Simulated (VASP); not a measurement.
# PtS2 in VASP: a series of runs

The runs below take PtS2 through single point, with PBE+D3(BJ).

Program: VASP 6.6.1. These are calculated values, not measurements. Logs are shortened: lines on timing, memory, paths and dates and some standing lists are left out, and cuts for length are marked.

### Step 1. The cell of the first run

The cell holds a slab with vacuum, 6 atoms: a = 3.541 Å, b = 3.541 Å, c = 22.468 Å, α = 90.00°, β = 90.00°, γ = 120.00°.

### Step 2. Single point, PBE+D3(BJ) (layers slid over each other)

INCAR reads:

```
PREC = Accurate
ENCUT = 400
EDIFF = 1E-6
ISMEAR = 0
SIGMA = 0.05
LREAL = F
LASPH = T
NELM = 120
ALGO = Normal
ISIF = 2
LWAVE = F
LCHARG = F
LDIPOL = T
IDIPOL = 3
DIPOL = 0.5 0.5 0.382
GGA = PE
IVDW = 12
NBANDS = 31
GGA_COMPAT = F
NELMDL = -8
```

KPOINTS reads:

```
Automatic mesh
0
Gamma
  9 9 1
```

POSCAR reads:

```
PtS2
1.0
    3.5412330581      0.0000000000      0.0000000000
   -1.7706165290      3.0667977890      0.0000000000
    0.0000000000      0.0000000000     22.4677902592
Pt S
2 4
Direct
    0.0000000000      0.0000000000      0.2555635200
    0.4444444444     -0.4444444444      0.5089883145
    0.3333333333      0.6666666667      0.3108403207
    0.6666666667      0.3333333333      0.2002867193
    0.7777777778      0.2222222222      0.5642651152
    1.1111111111     -0.1111111111      0.4537115138
```

Potentials or basis: VASP PAW PBE potentials, release 64 (Pt, S).

Started as:

```sh
cat potpaw_PBE.64/Pt/POTCAR potpaw_PBE.64/S/POTCAR > POTCAR
mpirun -np 1 vasp_std > vasp.out
```

OUTCAR:

```text
PREC = Accurate
   ENCUT = 400
   EDIFF = 1E-6
   ISMEAR = 0
   LREAL = F
   LASPH = T
   NELM = 120
   ISIF = 2
   GGA = PE
   IVDW = 12
   NELMDL = -8
 IVDW          = 12

 ion  position               nearest neighbor table
   1  0.000  0.000  0.256-   3 2.39   4 2.39   3 2.39   4 2.39   4 2.39   3 2.39
   2  0.444  0.556  0.509-   5 2.39   6 2.39   5 2.39   6 2.39   6 2.39   5 2.39
   3  0.333  0.667  0.311-   1 2.39   1 2.39   1 2.39
   4  0.667  0.333  0.200-   1 2.39   1 2.39   1 2.39
   5  0.778  0.222  0.564-   2 2.39   2 2.39   2 2.39
   6  0.111  0.889  0.454-   2 2.39   2 2.39   2 2.39

  LATTYP: Found a hexagonal cell.
 ALAT       =     3.5412330581
 C/A-ratio  =     6.3446234378

  Lattice vectors:

 A1 = (   3.5412330581,   0.0000000000,   0.0000000000)
 A2 = (  -1.7706165290,   3.0667977890,   0.0000000000)
 A3 = (   0.0000000000,   0.0000000000,  22.4677902592)

Analysis of symmetry for initial positions (statically):
=====================================================================
 Subroutine PRICEL returns:
 Original cell was already a primitive cell.

 Routine SETGRP: Setting up the symmetry group for a
 hexagonal supercell.

 Subroutine GETGRP returns: Found  4 space group operations
 (whereof  2 operations were pure point group operations)
 out of a pool of 24 trial point group operations.

The static configuration has the point symmetry C_1h.
 The point group associated with its full space group is C_2h.

Analysis of symmetry for dynamics (positions and initial velocities):
=====================================================================
 Subroutine PRICEL returns:
 Original cell was already a primitive cell.

 Routine SETGRP: Setting up the symmetry group for a
 hexagonal supercell.

 Subroutine GETGRP returns: Found  4 space group operations
 (whereof  2 operations were pure point group operations)
 out of a pool of 24 trial point group operations.

The dynamic configuration has the point symmetry C_1h.
 The point group associated with its full space group is C_2h.

 Subroutine INISYM returns: Found  4 space group operations
 (whereof  2 operations are pure point group operations),
 and found     1 'primitive' translations

----------------------------------------------------------------------------------------

                                     Primitive cell

  volume of cell :     244.0057

  direct lattice vectors                    reciprocal lattice vectors
     3.541233058  0.000000000  0.000000000     0.282387514  0.163036507  0.000000000
    -1.770616529  3.066797789  0.000000000     0.000000000  0.326073015  0.000000000
     0.000000000  0.000000000 22.467790259     0.000000000  0.000000000  0.044508160
[... 104 lines left out ...]
   EMIN   =  10.00;   EMAX   =-10.00  energy-range for DOS
   EFERMI =   0.00;   METHOD = LEGACY
   ISMEAR =     0;   SIGMA  =   0.05  broadening in eV -4-tet -1-fermi 0-gaus
   EFERMI_NEDOS =   21; number of points for ismear=-14 and -15
   IALGO  =     38    algorithm
   IMIX   =      4    mixing-type and parameters
     AMIX     =   0.40;   BMIX     =  1.00
     AMIX_MAG =   1.60;   BMIX_MAG =  1.00
  volume/ion in A,a.u.               =      40.67       274.44
  Fermi-wavevector in a.u.,A,eV,Ry     =   0.924895  1.747798 11.638840  0.855431
  Thomas-Fermi vector in A             =   2.050690
   LORBIT       =      0    0 simple, 1 ext, 2 COOP (PROOUT), +10 PAW based schemes
   GGA     = PE    functional components
   LHFCALC =     F    Hartree Fock is set to
   AEXX    =    0.0000 exact exchange contribution
   IVDW    =    12    specifies the selected vdW correction
   LEPSILON=     F    determine dielectric tensor
   LRPA    =     F    only Hartree local field effects (RPA)
 non-spin polarized calculation
 Gauss-broadening in eV      SIGMA  =   0.05
  energy-cutoff  :      400.00
  volume of cell :      244.01
 maximum number of plane-waves:      4458
   NGX = 11   NGY = 11   NGZ = 73

 number of electron      43.9999994 magnetization

 dipolmoment           0.000000      0.000000     -0.000012 electrons x Angstroem

 Free energy of the ion-electron system (eV)
  ---------------------------------------------------
  ext. energy  EPLUGINS =         0.00000000
  ---------------------------------------------------
  free energy    TOTEN  =       -30.87262324 eV

  energy without entropy =      -30.87262324  energy(sigma->0) =      -30.87262324

 E-fermi :  -0.2495     XC(G=0):  -5.4357

 val. band max:       -0.5098610479   @ k =   0.1111   0.1111   0.0000
 cond. band min:       0.8371496264   @ k =   0.2222   0.0000   0.0000
 fundamental gap:      1.3470106743
 Fermi energy:        -0.2494943014

 k-point     1 :       0.0000    0.0000    0.0000
  band No.  band energies     occupation
      1     -14.9263      2.00000
      2     -14.8586      2.00000
      3     -12.7711      2.00000
      4     -12.6176      2.00000
      5      -6.3914      2.00000
      6      -6.3864      2.00000
[... 805 lines left out ...]
     30       7.5481      0.00000
     31       7.9794      0.00000

 [... further k-points ...]

------------------------ aborting loop because EDIFF is reached ----------------------------------------

 vacuum level on the upper side and lower side of the slab       (xc-potential included)        -0.242        -0.242

 Edisp (eV)   -1.93241

 E8    (eV) :    -0.8006

  FORCE on cell =-STRESS in cart. coord.  units (eV):
  Direction    XX          YY          ZZ          XY          YZ          ZX
  --------------------------------------------------------------------------------------
  -------------------------------------------------------------------------------------
  Total      -0.43544    -0.46117    -0.62308    -0.02228     0.11417    -0.19776
  in kB      -2.85915    -3.02808    -4.09125    -0.14630     0.74968    -1.29849
  external pressure =       -3.33 kB  Pullay stress =        0.00 kB

 VOLUME and BASIS-vectors are now :
 -----------------------------------------------------------------------------
  energy-cutoff  :      400.00
  volume of cell :      244.01
      direct lattice vectors                 reciprocal lattice vectors
     3.541233058  0.000000000  0.000000000     0.282387514  0.163036507  0.000000000
    -1.770616529  3.066797789  0.000000000     0.000000000  0.326073015  0.000000000
     0.000000000  0.000000000 22.467790259     0.000000000  0.000000000  0.044508160

 POSITION                                       TOTAL-FORCE (eV/Angst)
 -----------------------------------------------------------------------------------
      0.00000      0.00000      5.74195        -0.010246      0.005915      0.069850
      0.59021      1.70378     11.43584         0.010246     -0.005915     -0.069850
     -0.00000      2.04453      6.98390         0.039772     -0.022963     -0.043003
      1.77062      1.02227      4.50000         0.015683     -0.009054      0.036381
      2.36082      0.68151     12.67779        -0.015683      0.009054     -0.036381
     -1.18041      2.72604     10.19390        -0.039772      0.022963      0.043003
 -----------------------------------------------------------------------------------
    total drift:                               -0.000001      0.000000     -0.000442

  FREE ENERGIE OF THE ION-ELECTRON SYSTEM (eV)
  ---------------------------------------------------
  free  energy   TOTEN  =       -32.8050370982 eV

  energy  without entropy=      -32.8050370982  energy(sigma->0) =      -32.80503710

 vacuum level on the upper side and lower side of the slab         5.260         5.260
```

OSZICAR:

```text
N       E                     dE             d eps       ncg     rms          rms(c)
DAV:   1     0.276958243584E+03    0.27696E+03   -0.15695E+04  1550   0.945E+02
[... 13 lines left out ...]
DAV:  15    -0.308733877386E+02   -0.69771E-03   -0.25329E-03  1857   0.270E-01    0.594E-01
DAV:  16    -0.308728030096E+02    0.58473E-03   -0.64663E-04  1795   0.106E-01    0.323E-01
DAV:  17    -0.308726815051E+02    0.12150E-03   -0.17595E-04  1897   0.526E-02    0.196E-01
DAV:  18    -0.308726302434E+02    0.51262E-04   -0.89652E-05  1830   0.367E-02    0.910E-02
DAV:  19    -0.308726264937E+02    0.37497E-05   -0.68213E-06  2020   0.154E-02    0.684E-02
DAV:  20    -0.308726223093E+02    0.41844E-05   -0.18278E-05  1896   0.168E-02    0.192E-02
DAV:  21    -0.308726232393E+02   -0.93005E-06   -0.30530E-06  1699   0.698E-03
   1 F= -.32805037E+02 E0= -.32805037E+02  d E =-.234691E-14
```

stdout:

```text
POSCAR found type information on POSCAR PtS
 POSCAR found :  2 types and       6 ions
 scaLAPACK will be used
 LDA part: xc-table for (Slater+PW92), standard interpolation
 POSCAR, INCAR and KPOINTS ok, starting setup
 FFT: planning ... GRIDC
 FFT: planning ... GRID_SOFT
 FFT: planning ... GRID
 WAVECAR not read
 entering main loop
```

Run time: 2.1 min. Hardware: 1 thread of Intel Xeon (Emerald Rapids), shared host; peak memory 0.34 GiB.

Results:

```
Free energy                : -32.8050 eV
Largest force              : 0.071 eV/Å
Band gap on the k mesh     : 1.35 eV (least direct gap 1.48 eV)
Dispersion energy per atom : -0.322 eV
```

Forces on the atoms (eV/Å):
```
Pt  -0.010  0.006  0.070
Pt   0.010 -0.006 -0.070
S    0.040 -0.023 -0.043
S    0.016 -0.009  0.036
S   -0.016  0.009 -0.036
S   -0.040  0.023  0.043
```

Caveat: the cell differs from its parent crystal (layers slid over each other); spin-orbit coupling is left out, which moves the levels of the heavy elements.

### Step 3. Single point, PBE+D3(BJ) (layers slid over each other)

INCAR reads:

```
SYSTEM = PtS2
PREC = Accurate
ENCUT = 400
EDIFF = 1E-6
ISMEAR = 0
SIGMA = 0.05
LREAL = .False.
LASPH = .True.
NELM = 120
ALGO = Normal
ISIF = 2
LWAVE = .False.
LCHARG = .True.
LDIPOL = .True.
IDIPOL = 3
DIPOL = 0.5 0.5 0.394
GGA = PE
IVDW = 12
LELF = .True.
LVHAR = .True.
LVACPOTAV = .True.
NBANDS = 31
GGA_COMPAT = .False.
NELMDL = -8
```

KPOINTS reads:

```
Automatic mesh
0
Gamma
  9 9 1
  0 0 0
```

POSCAR reads:

```
PtS2
1.0
    3.5412330581      0.0000000000      0.0000000000
   -1.7706165290      3.0667977890      0.0000000000
    0.0000000000      0.0000000000     22.4677902592
Pt S
2 4
Direct
    0.0000000000      0.0000000000      0.2555635200
    0.4444444444     -0.4444444444      0.5325776392
    0.3333333333      0.6666666667      0.3108403207
    0.6666666667      0.3333333333      0.2002867193
    0.7777777778      0.2222222222      0.5878544399
    1.1111111111     -0.1111111111      0.4773008385
```

Potentials or basis: VASP PAW PBE potentials, release 64 (Pt, S).

Started as:

```sh
cat potpaw_PBE.64/Pt/POTCAR potpaw_PBE.64/S/POTCAR > POTCAR
mpirun -np 1 vasp_std > vasp.out
```

OUTCAR:

```text
SYSTEM = PtS2
   PREC = Accurate
   ENCUT = 400
   EDIFF = 1E-6
   ISMEAR = 0
   LREAL = .False.
   LASPH = .True.
   NELM = 120
   ISIF = 2
   GGA = PE
   IVDW = 12
   NELMDL = -8
 IVDW          = 12

 ion  position               nearest neighbor table
   1  0.000  0.000  0.256-   3 2.39   4 2.39   3 2.39   4 2.39   4 2.39   3 2.39
   2  0.444  0.556  0.533-   5 2.39   6 2.39   5 2.39   6 2.39   6 2.39   5 2.39
   3  0.333  0.667  0.311-   1 2.39   1 2.39   1 2.39
   4  0.667  0.333  0.200-   1 2.39   1 2.39   1 2.39
   5  0.778  0.222  0.588-   2 2.39   2 2.39   2 2.39
   6  0.111  0.889  0.477-   2 2.39   2 2.39   2 2.39

  LATTYP: Found a hexagonal cell.
 ALAT       =     3.5412330581
 C/A-ratio  =     6.3446234378

  Lattice vectors:

 A1 = (   3.5412330581,   0.0000000000,   0.0000000000)
 A2 = (  -1.7706165290,   3.0667977890,   0.0000000000)
 A3 = (   0.0000000000,   0.0000000000,  22.4677902592)

Analysis of symmetry for initial positions (statically):
=====================================================================
 Subroutine PRICEL returns:
 Original cell was already a primitive cell.

 Routine SETGRP: Setting up the symmetry group for a
 hexagonal supercell.

 Subroutine GETGRP returns: Found  4 space group operations
 (whereof  2 operations were pure point group operations)
 out of a pool of 24 trial point group operations.

The static configuration has the point symmetry C_1h.
 The point group associated with its full space group is C_2h.

Analysis of symmetry for dynamics (positions and initial velocities):
=====================================================================
 Subroutine PRICEL returns:
 Original cell was already a primitive cell.

 Routine SETGRP: Setting up the symmetry group for a
 hexagonal supercell.

 Subroutine GETGRP returns: Found  4 space group operations
 (whereof  2 operations were pure point group operations)
 out of a pool of 24 trial point group operations.

[... 133 lines left out ...]
   GGA     = PE    functional components
   LHFCALC =     F    Hartree Fock is set to
   AEXX    =    0.0000 exact exchange contribution
   IVDW    =    12    specifies the selected vdW correction
   LEPSILON=     F    determine dielectric tensor
   LRPA    =     F    only Hartree local field effects (RPA)
 non-spin polarized calculation
 Gauss-broadening in eV      SIGMA  =   0.05
  energy-cutoff  :      400.00
  volume of cell :      244.01
 maximum number of plane-waves:      4458
   NGX = 11   NGY = 11   NGZ = 73

 dipolmoment           0.000000      0.000000      0.000002 electrons x Angstroem

 number of electron      43.9999995 magnetization

 dipolmoment           0.000000      0.000000     -0.000001 electrons x Angstroem

 Free energy of the ion-electron system (eV)
  ---------------------------------------------------
  ext. energy  EPLUGINS =         0.00000000
  ---------------------------------------------------
  free energy    TOTEN  =       -30.90572636 eV

  energy without entropy =      -30.90572636  energy(sigma->0) =      -30.90572636

 E-fermi :  -0.4866     XC(G=0):  -5.4924

 val. band max:       -0.7018670631   @ k =   0.1111   0.1111   0.0000
 cond. band min:       0.8734203866   @ k =   0.2222   0.0000   0.0000
 fundamental gap:      1.5752874497
 Fermi energy:        -0.4866114483

 k-point     1 :       0.0000    0.0000    0.0000
  band No.  band energies     occupation
      1     -14.8971      2.00000
      2     -14.8752      2.00000
      3     -12.7136      2.00000
      4     -12.6592      2.00000
      5      -6.3875      2.00000
      6      -6.3866      2.00000
[... 805 lines left out ...]
     30       7.5621      0.00000
     31       7.9485      0.00000

 [... further k-points ...]

------------------------ aborting loop because EDIFF is reached ----------------------------------------

 Edisp (eV)   -1.84607

 E8    (eV) :    -0.7661

  FORCE on cell =-STRESS in cart. coord.  units (eV):
  Direction    XX          YY          ZZ          XY          YZ          ZX
  --------------------------------------------------------------------------------------
  -------------------------------------------------------------------------------------
  Total      -0.45739    -0.46237    -0.80093    -0.00432     0.02731    -0.04731
  in kB      -3.00328    -3.03601    -5.25901    -0.02834     0.17934    -0.31063
  external pressure =       -3.77 kB  Pullay stress =        0.00 kB

 VOLUME and BASIS-vectors are now :
 -----------------------------------------------------------------------------
  energy-cutoff  :      400.00
  volume of cell :      244.01
      direct lattice vectors                 reciprocal lattice vectors
     3.541233058  0.000000000  0.000000000     0.282387514  0.163036507  0.000000000
    -1.770616529  3.066797789  0.000000000     0.000000000  0.326073015  0.000000000
     0.000000000  0.000000000 22.467790259     0.000000000  0.000000000  0.044508160

 POSITION                                       TOTAL-FORCE (eV/Angst)
 -----------------------------------------------------------------------------------
      0.00000      0.00000      5.74195        -0.002495      0.001440      0.052134
      0.59021      1.70378     11.96584         0.002495     -0.001440     -0.052134
     -0.00000      2.04453      6.98390         0.007885     -0.004553      0.018321
      1.77062      1.02227      4.50000         0.003770     -0.002177      0.042914
      2.36082      0.68151     13.20779        -0.003770      0.002177     -0.042914
     -1.18041      2.72604     10.72390        -0.007885      0.004553     -0.018321
 -----------------------------------------------------------------------------------
    total drift:                               -0.000001      0.000000     -0.000089

  FREE ENERGIE OF THE ION-ELECTRON SYSTEM (eV)
  ---------------------------------------------------
  free  energy   TOTEN  =       -32.7517976019 eV

  energy  without entropy=      -32.7517976019  energy(sigma->0) =      -32.75179760

 vacuum level on the upper side and lower side of the slab         5.485         5.485
```

Run time: 1.9 min. Hardware: 1 thread of Intel Xeon (Emerald Rapids), shared host; peak memory 0.34 GiB.

Results:

```
Free energy                : -32.7518 eV
Largest force              : 0.052 eV/Å
Band gap on the k mesh     : 1.58 eV (least direct gap 1.67 eV)
Dispersion energy per atom : -0.308 eV
```

Forces on the atoms (eV/Å):
```
Pt  -0.002  0.001  0.052
Pt   0.002 -0.001 -0.052
S    0.008 -0.005  0.018
S    0.004 -0.002  0.043
S   -0.004  0.002 -0.043
S   -0.008  0.005 -0.018
```

Caveat: the cell differs from its parent crystal (layers slid over each other); spin-orbit coupling is left out, which moves the levels of the heavy elements.

### Step 4. Single point, PBE+D3(BJ) (layers slid over each other)

INCAR reads:

```
ALGO = Normal ; DIPOL = 0.5 0.5 0.416
EDIFF = 1E-6 ; ENCUT = 400
GGA = PE ; GGA_COMPAT = False
IDIPOL = 3 ; ISIF = 2
ISMEAR = 0 ; IVDW = 12
LASPH = True ; LCHARG = True
LDIPOL = True ; LELF = True
LREAL = False ; LVACPOTAV = True
LVHAR = True ; LWAVE = False
NBANDS = 31 ; NELM = 120
NELMDL = -8 ; PREC = Accurate
SIGMA = 0.05
```

KPOINTS reads:

```
k-points
0
Gamma
  9 9 1
```

POSCAR reads:

```
PtS2
1.0
    3.5412330581      0.0000000000      0.0000000000
   -1.7706165290      3.0667977890      0.0000000000
    0.0000000000      0.0000000000     22.4677902592
Pt S
2 4
Direct
    0.0000000000      0.0000000000      0.2555635200
    0.4444444444     -0.4444444444      0.5770857990
    0.3333333333      0.6666666667      0.3108403207
    0.6666666667      0.3333333333      0.2002867193
    0.7777777778      0.2222222222      0.6323625998
    1.1111111111     -0.1111111111      0.5218089983
```

Started as:

```sh
cat potpaw_PBE.64/Pt/POTCAR potpaw_PBE.64/S/POTCAR > POTCAR
mpirun -np 1 vasp_std > vasp.out
```

It took 3.6 min on 1 thread of Intel Xeon (Emerald Rapids), shared host; peak memory 0.34 GiB.

It converged, with:

* Free energy: -32.6602 eV
* Largest force: 0.043 eV/Å
* Band gap on the k mesh: 1.77 eV (least direct gap 1.84 eV)
* Dispersion energy per atom: -0.292 eV

Forces on the atoms (eV/Å):
```
Pt   0.000  0.000  0.023
Pt   0.000  0.000 -0.023
S    0.000  0.000 -0.001
S    0.000  0.000  0.043
S    0.000  0.000 -0.043
S    0.000  0.000  0.001
```

Levels at points of the mesh, in eV from the valence-band top:
| k point | band 20 | band 21 | band 22 | band 23 | band 24 | band 25 |
| --- | --- | --- | --- | --- | --- | --- |
| (0.00, 0.00, 0.00) | -0.24 | -0.24 | -0.24 | 3.24 | 3.24 | 3.24 |

Caveat: the cell differs from its parent crystal (layers slid over each other); spin-orbit coupling is left out, which moves the levels of the heavy elements.

### Step 5. Summary

```tsv
cell	gap on the mesh (eV)	largest force (eV/Å)
as given, atomic positions A	1.35	0.07
as given, atomic positions B	1.58	0.05
as given, atomic positions C	1.77	0.04
```

Alike in all rows: task single point; level PBE+D3(BJ); potentials or basis VASP PAW PBE potentials, release 64 (Pt, S); no spin polarisation; k mesh 9 × 9 × 1; cutoff (eV) 400; smearing gaussian 0.05 eV.

Caveats: spin-orbit coupling is left out, which moves the levels of the heavy elements.

Absolute energies hang on the potentials; compare differences alone.
